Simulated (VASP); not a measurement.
# BaMnGe (P4/nmm) in VASP: single point with PBE

Aim: the single point of BaMnGe with PBE.

All numbers are computed with VASP 6.6.1; they aren't measurements. Logs are shortened: lines on timing, memory, paths and dates and some standing lists are left out, and cuts for length are marked.

## Step 1: The cell of the first run

Symmetry: P4/nmm, No. 129, tetragonal system. The conventional cell has a = 4.579 Å, b = 4.579 Å, c = 8.007 Å, α = 90.00°, β = 90.00°, γ = 90.00°. Within 3.5 Å of Mn (site symmetry -4m2) lie 4 Ba at 2.66 Å and 4 Mn at 3.24 Å and 4 Ge at 3.39 Å. Ba (site symmetry 4mm) has 4 Mn at 2.66 Å and 4 Ge at 3.44 Å within 3.5 Å. Within 4.6 Å of Ge (site symmetry 4mm) lie 4 Mn at 3.39 Å and 6 Ba at 3.44 to 4.16 Å and 8 Ge at 4.42 to 4.58 Å.

## Step 2: Single point, PBE

Contents of POSCAR:

```
BaMnGe
1.0
    4.5790960000      0.0000000000      0.0000000000
    0.0000000000      4.5790960000      0.0000000000
    0.0000000000      0.0000000000      8.0072400000
Mn Ba Ge
2 2 2
Direct
    0.0000000000      0.0000000000      0.0000000000
    0.5000000000      0.5000000000      0.0000000000
    0.0000000000      0.5000000000      0.1680000000
    0.5000000000      0.0000000000      0.8320000000
    0.0000000000      0.5000000000      0.6880000000
    0.5000000000      0.0000000000      0.3120000000
```

Contents of INCAR.step1:

```
SYSTEM = BaMnGe
  PREC = Accurate
  ENCUT = 520
  EDIFF = 1E-6
  ISMEAR = -1
  SIGMA = 0.1
  LREAL = .FALSE.
  LASPH = .TRUE.
  NELM = 80
  ALGO = Normal
  ISIF = 2
  LWAVE = .FALSE.
  LCHARG = .TRUE.
  LMAXMIX = 4
  GGA = PE
  NBANDS = 46
```

Contents of KPOINTS.step1:

```
regular mesh
0
G
  7 7 4
  0 0 0
```

Contents of INCAR.step2:

```
SYSTEM = BaMnGe
  PREC = Accurate
  ENCUT = 520
  EDIFF = 1E-6
  ISMEAR = -5
  SIGMA = 0.1
  LREAL = .FALSE.
  LASPH = .TRUE.
  NELM = 80
  ALGO = Normal
  ISIF = 2
  LWAVE = .FALSE.
  LCHARG = .FALSE.
  LMAXMIX = 4
  GGA = PE
  LORBIT = 11
  NEDOS = 2001
  ICHARG = 11
```

Contents of KPOINTS.step2:

```
regular mesh
0
G
  11 11 6
  0 0 0
```

Potentials or basis: VASP PAW PBE potentials, release 64 (Mn_pv, Ba_sv, Ge_d).

Launch:

```
$ cat potpaw_PBE.64/Mn_pv/POTCAR potpaw_PBE.64/Ba_sv/POTCAR potpaw_PBE.64/Ge_d/POTCAR > POTCAR
$ cp INCAR.step1 INCAR
$ cp KPOINTS.step1 KPOINTS
$ mpirun -np 1 vasp_std > vasp.out
$ cp INCAR.step2 INCAR
$ cp KPOINTS.step2 KPOINTS
$ mpirun -np 1 vasp_std > vasp.out
```

OUTCAR:

```text
SYSTEM = BaMnGe
   PREC = Accurate
   ENCUT = 520
   EDIFF = 1E-6
   ISMEAR = -5
   LREAL = .FALSE.
   LASPH = .TRUE.
   NELM = 80
   ISIF = 2
   GGA = PE
   LORBIT = 11
   ICHARG = 11

 ion  position               nearest neighbor table
   1  0.000  0.000  0.000-   3 2.66   4 2.66   3 2.66   4 2.66
   2  0.500  0.500  0.000-   3 2.66   4 2.66   4 2.66   3 2.66
   3  0.000  0.500  0.168-   1 2.66   2 2.66   1 2.66   2 2.66   6 3.44   6 3.44   6 3.44   6 3.44
                             4 4.21   4 4.21   4 4.21   4 4.21
   4  0.500  0.000  0.832-   1 2.66   2 2.66   2 2.66   1 2.66   5 3.44   5 3.44   5 3.44   5 3.44
                             3 4.21   3 4.21   3 4.21   3 4.21
   5  0.000  0.500  0.688-   4 3.44   4 3.44   4 3.44   4 3.44
   6  0.500  0.000  0.312-   3 3.44   3 3.44   3 3.44   3 3.44

  LATTYP: Found a simple tetragonal cell.
 ALAT       =     4.5790960000
 C/A-ratio  =     1.7486508254

  Lattice vectors:

 A1 = (   4.5790960000,   0.0000000000,   0.0000000000)
 A2 = (   0.0000000000,   4.5790960000,   0.0000000000)
 A3 = (   0.0000000000,   0.0000000000,   8.0072400000)

Analysis of symmetry for initial positions (statically):
=====================================================================
 Subroutine PRICEL returns:
 Original cell was already a primitive cell.

 Routine SETGRP: Setting up the symmetry group for a
 simple tetragonal supercell.

 Subroutine GETGRP returns: Found 16 space group operations
 (whereof  8 operations were pure point group operations)
 out of a pool of 16 trial point group operations.

The static configuration has the point symmetry D_2d.
 The point group associated with its full space group is D_4h.

Analysis of symmetry for dynamics (positions and initial velocities):
=====================================================================
 Subroutine PRICEL returns:
 Original cell was already a primitive cell.

 Routine SETGRP: Setting up the symmetry group for a
 simple tetragonal supercell.

 Subroutine GETGRP returns: Found 16 space group operations
 (whereof  8 operations were pure point group operations)
 out of a pool of 16 trial point group operations.

The dynamic configuration has the point symmetry D_2d.
 The point group associated with its full space group is D_4h.

 Subroutine INISYM returns: Found 16 space group operations
 (whereof  8 operations are pure point group operations),
 and found     1 'primitive' translations

----------------------------------------------------------------------------------------

                                     Primitive cell

  volume of cell :     167.8968

  direct lattice vectors                    reciprocal lattice vectors
     4.579096000  0.000000000  0.000000000     0.218383716  0.000000000  0.000000000
     0.000000000  4.579096000  0.000000000     0.000000000  0.218383716  0.000000000
     0.000000000  0.000000000  8.007240000     0.000000000  0.000000000  0.124886977

  length of vectors
     4.579096000  4.579096000  8.007240000     0.218383716  0.218383716  0.124886977

  position of ions in fractional coordinates (direct lattice)
     0.000000000  0.000000000  0.000000000
     0.500000000  0.500000000  0.000000000
     0.000000000  0.500000000  0.168000000
     0.500000000  0.000000000  0.832000000
     0.000000000  0.500000000  0.688000000
     0.500000000  0.000000000  0.312000000

  ion indices of the primitive-cell ions
   primitive index   ion index
                 1           1
                 2           2
                 3           3
                 4           4
                 5           5
                 6           6

----------------------------------------------------------------------------------------

 KPOINTS: regular mesh

Automatic generation of k-mesh.
 Grid dimensions read from file:
 generate k-points for:   11   11    6

 Generating k-lattice:

  Cartesian coordinates                     Fractional coordinates (reciprocal lattice)
     0.019853065  0.000000000  0.000000000     0.090909091  0.000000000  0.000000000
     0.000000000  0.019853065  0.000000000     0.000000000  0.090909091  0.000000000
     0.000000000  0.000000000  0.020814496     0.000000000  0.000000000  0.166666667

  Length of vectors
     0.019853065  0.019853065  0.020814496

  Shift w.r.t. Gamma in fractional coordinates (k-lattice)
     0.000000000  0.000000000  0.000000000

 TETIRR: Found   1083 inequivalent tetrahedra from     4356

 Subroutine IBZKPT returns following result:
 ===========================================

 Found     84 irreducible k-points:

 Following reciprocal coordinates:
            Coordinates               Weight
  0.000000  0.000000  0.000000      1.000000
  0.090909  0.000000  0.000000      4.000000
  0.181818  0.000000  0.000000      4.000000
  0.272727  0.000000  0.000000      4.000000
  0.363636  0.000000  0.000000      4.000000
  0.454545  0.000000  0.000000      4.000000
[... 16 lines left out ...]
  0.090909  0.000000  0.166667      8.000000
  0.181818  0.000000  0.166667      8.000000
 [... further k-points ...]
   k-points           NKPTS =     84   k-points in BZ     NKDIM =     84   number of bands    NBANDS=     44
   number of dos      NEDOS =   2001   number of ions     NIONS =      6
   total plane-waves  NPLWV =  77760
   dimension x,y,z NGX =    36 NGY =   36 NGZ =   60
   dimension x,y,z NGXF=    72 NGYF=   72 NGZF=  120
   ions per type =               2   2   2
   NGX,Y,Z   is equivalent  to a cutoff of  13.07, 13.07, 12.46 a.u.
   NGXF,Y,Z  is equivalent  to a cutoff of  26.14, 26.14, 24.91 a.u.
 SYSTEM =  BaMnGe
   PREC   = accura    normal or accurate (medium, high low for compatibility)
   ISTART =      0    job   : 0-new  1-cont  2-samecut
   ICHARG =     11    charge: 1-file 2-atom 10-const
   ISPIN  =      1    spin polarized calculation?
   LNONCOLLINEAR =      F non collinear calculations
   LSORBIT =      F    spin-orbit coupling
   LASPH  =      T    aspherical Exc in radial PAW
   ENCUT  =  520.0 eV  38.22 Ry    6.18 a.u.   8.51  8.51 14.89*2*pi/ulx,y,z
   NELM   =     80;   NELMIN=  2; NELMDL=  0     # of ELM steps
   EDIFF  = 0.1E-05   stopping-criterion for ELM
   LREAL  =      F    real-space projection
   EDIFFG = 0.1E-04   stopping-criterion for IOM
   NSW    =      0    number of steps for IOM
   IBRION =     -1    ionic relax: 0-MD 1-quasi-New 2-CG
   NFREE  =      0    steps in history (QN), initial steepest desc. (CG)
   ISIF   =      2    stress and relaxation
   ISYM   =      2    0-nonsym 1-usesym 2-fastsym
   POTIM  = 0.5000    time-step for ionic-motion
   TEBEG  =    0.0;   TEEND  =   0.0 temperature during run
   PSTRESS=    0.0 pullay stress
   NELECT =      74.0000    total number of electrons
   NUPDOWN=      -1.0000    fix difference up-down
   EMIN   =  10.00;   EMAX   =-10.00  energy-range for DOS
   EFERMI =   0.00;   METHOD = LEGACY
   ISMEAR =    -5;   SIGMA  =   0.10  broadening in eV -4-tet -1-fermi 0-gaus
   EFERMI_NEDOS =   21; number of points for ismear=-14 and -15
   IALGO  =     38    algorithm
   IMIX   =      4    mixing-type and parameters
     AMIX     =   0.40;   BMIX     =  1.00
     AMIX_MAG =   1.60;   BMIX_MAG =  1.00
  volume/ion in A,a.u.               =      27.98       188.84
  Fermi-wavevector in a.u.,A,eV,Ry     =   1.245866  2.354345 21.118715  1.552182
  Thomas-Fermi vector in A             =   2.380069
   LORBIT       =     11    0 simple, 1 ext, 2 COOP (PROOUT), +10 PAW based schemes
   GGA     = PE    functional components
   LHFCALC =     F    Hartree Fock is set to
   AEXX    =    0.0000 exact exchange contribution
   IVDW    =     0    specifies the selected vdW correction
   LEPSILON=     F    determine dielectric tensor
   LRPA    =     F    only Hartree local field effects (RPA)
 non-spin polarized calculation
 Fermi weights with tetrahedron method with Bloechl corrections
  energy-cutoff  :      520.00
  volume of cell :      167.90
 maximum number of plane-waves:      4546
 NGX is ok and might be reduce to    36

 number of electron      74.0000018 magnetization

 Free energy of the ion-electron system (eV)
  ---------------------------------------------------
  ext. energy  EPLUGINS =         0.00000000
  ---------------------------------------------------
  free energy    TOTEN  =       -21.89532451 eV

  energy without entropy =      -21.89532451  energy(sigma->0) =      -21.89532451

 E-fermi :   3.3482     XC(G=0):  -9.4051

 val. band max:        3.3535534214   @ k =   0.3636   0.0000   0.3333
 cond. band min:       3.3229259260   @ k =   0.3636   0.0909   0.0000
 fundamental gap:     -0.0306274954
 Fermi energy:         3.3482415947

 k-point     1 :       0.0000    0.0000    0.0000
  band No.  band energies     occupation
      1     -44.0770      2.00000
      2     -44.0770      2.00000
      3     -44.0517      2.00000
      4     -44.0517      2.00000
      5     -43.9635      2.00000
      6     -43.9564      2.00000
[... 36 lines left out ...]
     43       4.5863      0.00000
     44       4.8823      0.00000

 k-point     2 :       0.0909    0.0000    0.0000
  band No.  band energies     occupation
      1     -44.0766      2.00000
      2     -44.0765      2.00000
      3     -44.0524      2.00000
      4     -44.0523      2.00000
      5     -43.9633      2.00000
      6     -43.9565      2.00000
[... 36 lines left out ...]
     43       4.5492      0.00000
     44       5.0294      0.00000

 k-point     3 :       0.1818    0.0000    0.0000
  band No.  band energies     occupation
      1     -44.0754      2.00000
      2     -44.0750      2.00000
      3     -44.0541      2.00000
      4     -44.0538      2.00000
      5     -43.9628      2.00000
      6     -43.9569      2.00000
[... 36 lines left out ...]
     43       4.7497      0.00000
     44       5.2984      0.00000

 k-point     4 :       0.2727    0.0000    0.0000
  band No.  band energies     occupation
      1     -44.0734      2.00000
      2     -44.0727      2.00000
      3     -44.0568      2.00000
      4     -44.0561      2.00000
      5     -43.9621      2.00000
      6     -43.9575      2.00000
[... 882 lines left out ...]
     43       4.5886      0.00000
     44       4.8445      0.00000

 k-point    23 :       0.0909    0.0000    0.1667
  band No.  band energies     occupation
      1     -44.0766      2.00000
      2     -44.0765      2.00000
      3     -44.0524      2.00000
      4     -44.0523      2.00000
      5     -43.9633      2.00000
      6     -43.9566      2.00000
[... 36 lines left out ...]
     43       4.5426      0.00000
     44       5.1529      0.00000

 k-point    24 :       0.1818    0.0000    0.1667
  band No.  band energies     occupation
      1     -44.0754      2.00000
      2     -44.0750      2.00000
      3     -44.0541      2.00000
      4     -44.0538      2.00000
      5     -43.9628      2.00000
      6     -43.9569      2.00000
[... 36 lines left out ...]
     43       4.5037      0.00000
     44       5.3552      0.00000

 [... further k-points ...]
[... 5 lines left out ...]
  --------------------------------------------------------------------------------------
  -------------------------------------------------------------------------------------
  Total        2.9565919      2.9565919     -4.6158517      0.0000000      0.0000000      0.0000000
  in kB       28.2136721     28.2136721    -44.0473802      0.0000000      0.0000000      0.0000000
  external PRESSURE =       4.1266547 kB  Pullay stress =       0.0000000 kB

 VOLUME and BASIS-vectors are now :
 -----------------------------------------------------------------------------
  energy-cutoff  :      520.00
  volume of cell :      167.90
      direct lattice vectors                 reciprocal lattice vectors
     4.579096000  0.000000000  0.000000000     0.218383716  0.000000000  0.000000000
     0.000000000  4.579096000  0.000000000     0.000000000  0.218383716  0.000000000
     0.000000000  0.000000000  8.007240000     0.000000000  0.000000000  0.124886977

 POSITION                                       TOTAL-FORCE (eV/Angst)
 -----------------------------------------------------------------------------------
      0.00000      0.00000      0.00000        -0.000000     -0.000000      0.000000
      2.28955      2.28955      0.00000        -0.000000      0.000000      0.000000
      0.00000      2.28955      1.34522        -0.000000     -0.000000      2.379719
      2.28955      0.00000      6.66202        -0.000000     -0.000000     -2.379719
      0.00000      2.28955      5.50898         0.000000     -0.000000      1.824102
      2.28955      0.00000      2.49826        -0.000000     -0.000000     -1.824102
 -----------------------------------------------------------------------------------
    total drift:                                0.000000      0.000000      0.000000

  FREE ENERGIE OF THE ION-ELECTRON SYSTEM (eV)
  ---------------------------------------------------
  free  energy   TOTEN  =       -21.8953245087 eV

  energy  without entropy=      -21.8953245087  energy(sigma->0) =      -21.89532451

 total charge

# of ion       s       p       d       tot
------------------------------------------
    1        0.267   6.116   5.394  11.776
    2        0.267   6.116   5.394  11.776
    3        2.052   5.469   0.861   8.383
    4        2.052   5.469   0.861   8.383
    5        1.265   0.828   9.969  12.062
    6        1.265   0.828   9.969  12.062
--------------------------------------------------
tot          7.169  24.827  32.447  64.443
```

Wall time 17 min (1 thread of Intel Xeon 8481C, shared host); peak memory 0.66 GiB.

What came out:

```yaml
Valence_electrons_inside_the_program's_atomic_spheres: Mn 11.78; Ba 8.38; Ge 12.06
```

Caveat: spin-orbit coupling is left out, which moves the levels of the heavy elements; the run has no spin polarisation. Spin polarisation is off, so any magnetic state and its effect on volume and gap are missing.
